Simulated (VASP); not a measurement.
# Ru (P6_3/mmc) in VASP: settings compared

Ru is run at these levels: r2SCANh, r2SCAN+rVV10, r2SCAN0, r2SCAN; tasks: single point.

Everything below comes from runs of VASP 6.6.1. Logs are shortened: lines on timing, memory, paths and dates and some standing lists are left out, and cuts for length are marked.

**1. The cell of the first run**

Symmetry: P6_3/mmc, No. 194, hexagonal system. Conventional cell: a = 2.669 Å, b = 2.669 Å, c = 4.224 Å, α = 90.00°, β = 90.00°, γ = 120.00°. Ru (site symmetry -6m2) has 12 Ru at 2.61 to 2.67 Å within 3.4 Å.

**2. Single point, r2SCANh**

Contents of POSCAR:

```
Ru
1.0
    2.6692306523      0.0000000000      0.0000000000
   -1.3346153261      2.3116215535      0.0000000000
    0.0000000000      0.0000000000      4.2240293924
Ru
2
Direct
    0.6666666667      0.3333333333      0.7500000000
    0.3333333333      0.6666666667      0.2500000000
```

Contents of INCAR.step1:

```
PREC = Accurate
ENCUT = 460
EDIFF = 1E-5
ISMEAR = -1
SIGMA = 0.05
LREAL = F
LASPH = T
NELM = 120
ALGO = Normal
ISIF = 2
LWAVE = T
GGA = PE
NBANDS = 23
GGA_COMPAT = F
```

Contents of INCAR.step2:

```
PREC = Accurate
ENCUT = 460
EDIFF = 1E-6
ISMEAR = -1
SIGMA = 0.05
LREAL = F
LASPH = T
NELM = 120
ALGO = Normal
ISIF = 2
LWAVE = F
LCHARG = T
METAGGA = R2SCAN
LHFCALC = T
AEXX = 0.1
LMIXTAU = T
PRECFOCK = Normal
LELF = T
LVHAR = T
ISTART = 1
NBANDS = 23
GGA_COMPAT = F
```

Contents of KPOINTS:

```
regular mesh
0
Gamma
  6 6 3
```

Potentials or basis: VASP PAW PBE potentials, release 64 (Ru_sv).

Run with:

```
$ cat potpaw_PBE.64/Ru_sv/POTCAR > POTCAR
$ cp INCAR.step1 INCAR
$ mpirun -np 1 vasp_std > vasp.out
$ cp INCAR.step2 INCAR
$ mpirun -np 1 vasp_std > vasp.out
```

OUTCAR:

```text
PREC = Accurate
   ENCUT = 460
   EDIFF = 1E-6
   ISMEAR = -1
   LREAL = F
   LASPH = T
   NELM = 120
   ISIF = 2
   METAGGA = R2SCAN
   LHFCALC = T
   AEXX = 0.1
   PRECFOCK = Normal
   ISTART = 1

 ion  position               nearest neighbor table
   1  0.667  0.333  0.750-   2 2.61   2 2.61   2 2.61   2 2.61   2 2.61   2 2.61
   2  0.333  0.667  0.250-   1 2.61   1 2.61   1 2.61   1 2.61   1 2.61   1 2.61

  LATTYP: Found a hexagonal cell.
 ALAT       =     2.6692306523
 C/A-ratio  =     1.5824894671

  Lattice vectors:

 A1 = (   2.6692306523,   0.0000000000,   0.0000000000)
 A2 = (  -1.3346153261,   2.3116215535,   0.0000000000)
 A3 = (   0.0000000000,   0.0000000000,   4.2240293924)

Analysis of symmetry for initial positions (statically):
=====================================================================
 Subroutine PRICEL returns:
 Original cell was already a primitive cell.

 Routine SETGRP: Setting up the symmetry group for a
 hexagonal supercell.

 Subroutine GETGRP returns: Found 24 space group operations
 (whereof 12 operations were pure point group operations)
 out of a pool of 24 trial point group operations.

The static configuration has the point symmetry D_3d.
 The point group associated with its full space group is D_6h.

Analysis of symmetry for dynamics (positions and initial velocities):
=====================================================================
 Subroutine PRICEL returns:
 Original cell was already a primitive cell.

 Routine SETGRP: Setting up the symmetry group for a
 hexagonal supercell.

 Subroutine GETGRP returns: Found 24 space group operations
 (whereof 12 operations were pure point group operations)
 out of a pool of 24 trial point group operations.

The dynamic configuration has the point symmetry D_3d.
 The point group associated with its full space group is D_6h.

 Subroutine INISYM returns: Found 24 space group operations
 (whereof 12 operations are pure point group operations),
 and found     1 'primitive' translations

----------------------------------------------------------------------------------------

                                     Primitive cell

  volume of cell :      26.0633

  direct lattice vectors                    reciprocal lattice vectors
     2.669230652  0.000000000  0.000000000     0.374639786  0.216298381  0.000000000
    -1.334615326  2.311621554  0.000000000     0.000000000  0.432596762  0.000000000
     0.000000000  0.000000000  4.224029392     0.000000000  0.000000000  0.236740777

  length of vectors
     2.669230652  2.669230652  4.224029392     0.432596762  0.432596762  0.236740777

  position of ions in fractional coordinates (direct lattice)
     0.666666667  0.333333333  0.750000000
     0.333333333  0.666666667  0.250000000

  ion indices of the primitive-cell ions
   primitive index   ion index
                 1           1
                 2           2

----------------------------------------------------------------------------------------

 KPOINTS: regular mesh

Automatic generation of k-mesh.
 Grid dimensions read from file:
 generate k-points for:    6    6    3

 Generating k-lattice:

  Cartesian coordinates                     Fractional coordinates (reciprocal lattice)
     0.062439964  0.036049730  0.000000000     0.166666667  0.000000000  0.000000000
     0.000000000  0.072099460  0.000000000     0.000000000  0.166666667  0.000000000
     0.000000000  0.000000000  0.078913592     0.000000000  0.000000000  0.333333333

  Length of vectors
     0.072099460  0.072099460  0.078913592

  Shift w.r.t. Gamma in fractional coordinates (k-lattice)
     0.000000000  0.000000000  0.000000000

 Subroutine IBZKPT returns following result:
 ===========================================

 Found     14 irreducible k-points:

 Following reciprocal coordinates:
            Coordinates               Weight
  0.000000  0.000000  0.000000      1.000000
  0.166667 -0.000000  0.000000      6.000000
  0.333333 -0.000000  0.000000      6.000000
  0.500000 -0.000000  0.000000      3.000000
  0.166667  0.166667  0.000000      6.000000
  0.333333  0.166667  0.000000     12.000000
  0.333333  0.333333  0.000000      2.000000
  0.000000  0.000000  0.333333      2.000000
  0.166667 -0.000000  0.333333     12.000000
  0.333333 -0.000000  0.333333     12.000000
  0.500000 -0.000000  0.333333      6.000000
  0.166667  0.166667  0.333333     12.000000
  0.333333  0.166667  0.333333     24.000000
  0.333333  0.333333  0.333333      4.000000
   k-points           NKPTS =     14   k-points in BZ     NKDIM =    108   number of bands    NBANDS=     23
   number of dos      NEDOS =    301   number of ions     NIONS =      2
   total plane-waves  NPLWV =  12000
   dimension x,y,z NGX =    20 NGY =   20 NGZ =   30
   dimension x,y,z NGXF=    40 NGYF=   40 NGZF=   60
   ions per type =               2
   NGX,Y,Z   is equivalent  to a cutoff of  12.46, 12.46, 11.81 a.u.
   NGXF,Y,Z  is equivalent  to a cutoff of  24.91, 24.91, 23.61 a.u.
 SYSTEM =  unknown system
   PREC   = accura    normal or accurate (medium, high low for compatibility)
   ISTART =      1    job   : 0-new  1-cont  2-samecut
   ICHARG =      0    charge: 1-file 2-atom 10-const
   ISPIN  =      1    spin polarized calculation?
   LNONCOLLINEAR =      F non collinear calculations
   LSORBIT =      F    spin-orbit coupling
   LASPH  =      T    aspherical Exc in radial PAW
   ENCUT  =  460.0 eV  33.81 Ry    5.81 a.u.   4.67  4.67  7.39*2*pi/ulx,y,z
   NELM   =    120;   NELMIN=  2; NELMDL=  0     # of ELM steps
   EDIFF  = 0.1E-05   stopping-criterion for ELM
   LREAL  =      F    real-space projection
   EDIFFG = 0.1E-04   stopping-criterion for IOM
   NSW    =      0    number of steps for IOM
   IBRION =     -1    ionic relax: 0-MD 1-quasi-New 2-CG
   NFREE  =      0    steps in history (QN), initial steepest desc. (CG)
   ISIF   =      2    stress and relaxation
   ISYM   =      3    0-nonsym 1-usesym 2-fastsym
   POTIM  = 0.5000    time-step for ionic-motion
   TEBEG  =    0.0;   TEEND  =   0.0 temperature during run
   PSTRESS=    0.0 pullay stress
   NELECT =      32.0000    total number of electrons
   NUPDOWN=      -1.0000    fix difference up-down
   EMIN   =  10.00;   EMAX   =-10.00  energy-range for DOS
   EFERMI =   0.00;   METHOD = LEGACY
   ISMEAR =    -1;   SIGMA  =   0.05  broadening in eV -4-tet -1-fermi 0-gaus
   EFERMI_NEDOS =   21; number of points for ismear=-14 and -15
   IALGO  =     38    algorithm
   IMIX   =      1    mixing-type and parameters
     AMIX     =   0.40;   BMIX     =  1.00
     AMIX_MAG =   1.60;   BMIX_MAG =  1.00
  volume/ion in A,a.u.               =      13.03        87.94
  Fermi-wavevector in a.u.,A,eV,Ry     =   1.752999  3.312687 41.810759  3.073004
  Thomas-Fermi vector in A             =   2.823220
   LORBIT       =      0    0 simple, 1 ext, 2 COOP (PROOUT), +10 PAW based schemes
   METAGGA = R2SCAN    functional components
   LHFCALC =     T    Hartree Fock is set to
   PRECFOCK=normal    Normal, Fast or Accurate (Low or Medium for compatibility)
   ENCUT4O =  -1.0   cutoff for four orbital integrals eV
   NKREDX  =     1    reduce k-point grid by
   NKREDY  =     1    reduce k-point grid by
   NKREDZ  =     1    reduce k-point grid by
   AEXX    =    0.1000 exact exchange contribution
   HFSCREEN=    0.0000 screening length (either q_TF or 0.3 A-1)
   HFSCREENC=   0.0000 screening length for correlation (either q_TF or 0.3 A-1)
   ENCUTFOCK=  -1.0 apply spherical cutoff to Coloumb kernel
   IVDW    =     0    specifies the selected vdW correction
   LEPSILON=     F    determine dielectric tensor
   LRPA    =     F    only Hartree local field effects (RPA)
 non-spin polarized calculation
  energy-cutoff  :      460.00
  volume of cell :       26.06
 maximum number of plane-waves:       597
 NGX is ok and might be reduce to    20

 number of electron      31.9999999 magnetization

 Free energy of the ion-electron system (eV)
  ---------------------------------------------------
  ext. energy  EPLUGINS =         0.00000000
  ---------------------------------------------------
  free energy    TOTEN  =       -49.86989907 eV

  energy without entropy =      -49.86832546  energy(sigma->0) =      -49.86911227

 E-fermi :  15.7648     XC(G=0): -14.4296

 val. band max:       15.5857410893   @ k =   0.1667   0.1667   0.0000
 cond. band min:      15.9843484893   @ k =   0.1667  -0.0000   0.3333
 fundamental gap:      0.3986074000
 Fermi energy:        15.7648066304

 k-point     1 :       0.0000    0.0000    0.0000
  band No.  band energies     occupation
      1     -61.3531      2.00000
      2     -61.0747      2.00000
      3     -30.7370      2.00000
      4     -29.5296      2.00000
      5     -29.5296      2.00000
      6     -29.3121      2.00000
[... 15 lines left out ...]
     22      31.8270      0.00000
     23      34.5139      0.00000

 k-point     2 :       0.1667   -0.0000    0.0000
  band No.  band energies     occupation
      1     -61.3011      2.00000
      2     -61.0552      2.00000
      3     -30.6179      2.00000
      4     -29.7739      2.00000
      5     -29.6096      2.00000
      6     -29.5617      2.00000
[... 15 lines left out ...]
     22      33.2009      0.00000
     23      35.3126      0.00000

 k-point     3 :       0.3333   -0.0000    0.0000
  band No.  band energies     occupation
      1     -61.1865      2.00000
      2     -61.0258      2.00000
      3     -30.3285      2.00000
      4     -30.2612      2.00000
      5     -30.0315      2.00000
      6     -29.7593      2.00000
[... 15 lines left out ...]
     22      28.9255      0.00000
     23      32.5394      0.00000

 k-point     4 :       0.5000   -0.0000    0.0000
  band No.  band energies     occupation
      1     -61.1152      2.00000
      2     -61.0243      2.00000
      3     -30.5030      2.00000
      4     -30.2531      2.00000
      5     -30.1120      2.00000
      6     -29.8300      2.00000
[... 15 lines left out ...]
     22      29.2555      0.00000
     23      30.2283      0.00000

 k-point     5 :       0.1667    0.1667    0.0000
  band No.  band energies     occupation
      1     -61.2173      2.00000
      2     -61.0312      2.00000
      3     -30.4113      2.00000
      4     -30.0310      2.00000
      5     -30.0027      2.00000
      6     -29.6776      2.00000
[... 15 lines left out ...]
     22      31.6209      0.00000
     23      31.6355      0.00000

 k-point     6 :       0.3333    0.1667    0.0000
  band No.  band energies     occupation
      1     -61.1160      2.00000
      2     -61.0237      2.00000
      3     -30.3772      2.00000
      4     -30.1730      2.00000
      5     -30.1161      2.00000
      6     -29.9087      2.00000
[... 15 lines left out ...]
     22      28.5333      0.00000
     23      29.6186      0.00000

 k-point     7 :       0.3333    0.3333    0.0000
  band No.  band energies     occupation
      1     -61.0516      2.00000
      2     -61.0516      2.00000
      3     -30.3253      2.00000
      4     -30.0966      2.00000
      5     -30.0966      2.00000
      6     -29.8580      2.00000
[... 15 lines left out ...]
     22      31.5154      0.00000
     23      32.9821      0.00000

 k-point     8 :       0.0000    0.0000    0.3333
  band No.  band energies     occupation
      1     -61.2845      2.00000
      2     -61.1453      2.00000
      3     -30.3829      2.00000
      4     -29.6438      2.00000
      5     -29.4758      2.00000
      6     -29.4758      2.00000
[... 15 lines left out ...]
     22      31.6505      0.00000
     23      33.2425      0.00000

 k-point     9 :       0.1667   -0.0000    0.3333
  band No.  band energies     occupation
      1     -61.2404      2.00000
      2     -61.1174      2.00000
      3     -30.3574      2.00000
      4     -29.8299      2.00000
      5     -29.6609      2.00000
      6     -29.5448      2.00000
[... 15 lines left out ...]
     22      32.5315      0.00000
     23      34.4138      0.00000

 k-point    10 :       0.3333   -0.0000    0.3333
  band No.  band energies     occupation
      1     -61.1465      2.00000
      2     -61.0661      2.00000
      3     -30.4732      2.00000
      4     -30.2751      2.00000
      5     -29.8346      2.00000
      6     -29.6764      2.00000
[... 15 lines left out ...]
     22      31.7296      0.00000
     23      32.6779      0.00000

 k-point    11 :       0.5000   -0.0000    0.3333
  band No.  band energies     occupation
      1     -61.0925      2.00000
      2     -61.0470      2.00000
      3     -30.6374      2.00000
      4     -30.4923      2.00000
      5     -29.7888      2.00000
      6     -29.7400      2.00000
[... 15 lines left out ...]
     22      28.1747      0.00000
     23      32.8181      0.00000

 k-point    12 :       0.1667    0.1667    0.3333
  band No.  band energies     occupation
      1     -61.1711      2.00000
      2     -61.0781      2.00000
      3     -30.3841      2.00000
      4     -30.1412      2.00000
      5     -29.7900      2.00000
      6     -29.7194      2.00000
[... 15 lines left out ...]
     22      32.5760      0.00000
     23      33.5785      0.00000

 k-point    13 :       0.3333    0.1667    0.3333
  band No.  band energies     occupation
      1     -61.0928      2.00000
      2     -61.0467      2.00000
      3     -30.5157      2.00000
      4     -30.4013      2.00000
      5     -29.9482      2.00000
      6     -29.7780      2.00000
[... 15 lines left out ...]
     22      30.1899      0.00000
     23      30.7680      0.00000

 k-point    14 :       0.3333    0.3333    0.3333
  band No.  band energies     occupation
      1     -61.0514      2.00000
      2     -61.0514      2.00000
      3     -30.3721      2.00000
      4     -30.3721      2.00000
      5     -30.2090      2.00000
      6     -29.9722      2.00000
[... 15 lines left out ...]
     22      29.3591      0.00000
     23      29.6408      0.00000

------------------------ aborting loop because EDIFF is reached ----------------------------------------

  FORCE on cell =-STRESS in cart. coord.  units (eV):
  Direction    XX          YY          ZZ          XY          YZ          ZX
  --------------------------------------------------------------------------------------
  -------------------------------------------------------------------------------------
  Total        1.7077207      1.7077207      0.3941069      0.0000000      0.0000000      0.0000000
  in kB      104.9778436    104.9778436     24.2267325      0.0000000      0.0000000      0.0000000
  external PRESSURE =      78.0608066 kB  Pullay stress =       0.0000000 kB

 VOLUME and BASIS-vectors are now :
 -----------------------------------------------------------------------------
  energy-cutoff  :      460.00
  volume of cell :       26.06
      direct lattice vectors                 reciprocal lattice vectors
     2.669230652  0.000000000  0.000000000     0.374639786  0.216298381  0.000000000
    -1.334615326  2.311621554  0.000000000     0.000000000  0.432596762  0.000000000
     0.000000000  0.000000000  4.224029392     0.000000000  0.000000000  0.236740777

 POSITION                                       TOTAL-FORCE (eV/Angst)
 -----------------------------------------------------------------------------------
      1.33462      0.77054      3.16802         0.000000      0.000000     -0.000000
     -0.00000      1.54108      1.05601        -0.000000     -0.000000      0.000000
 -----------------------------------------------------------------------------------
    total drift:                               -0.000000      0.000000     -0.000000

  FREE ENERGIE OF THE ION-ELECTRON SYSTEM (eV)
  ---------------------------------------------------
  free  energy   TOTEN  =       -49.8698990745 eV

  energy  without entropy=      -49.8683254565  energy(sigma->0) =      -49.86911227
```

Run time: 49 min. Hardware: 1 thread of AMD EPYC 7R43 (Zen 3), shared host; peak memory 0.11 GiB.

What came out:

```
Free energy            : -49.8699 eV
Pressure               : 7.8 GPa
Band gap on the k mesh : zero (bands 16 and 17 overlap by 3.95 eV)
```

Stress tensor (GPa, compression positive):
```
10.50  0.00  0.00
 0.00 10.50  0.00
 0.00  0.00  2.42
```

Caveat: the k points lie up to 0.50 Å⁻¹ apart, too coarse for converged energies and pressures of a metal; the PAW data sets were made with another functional, which shifts forces and pressure a little.

(Continued in part 2 of 3.)

The gap in the log of VASP goes by the Fermi energy; the results here count the filled bands.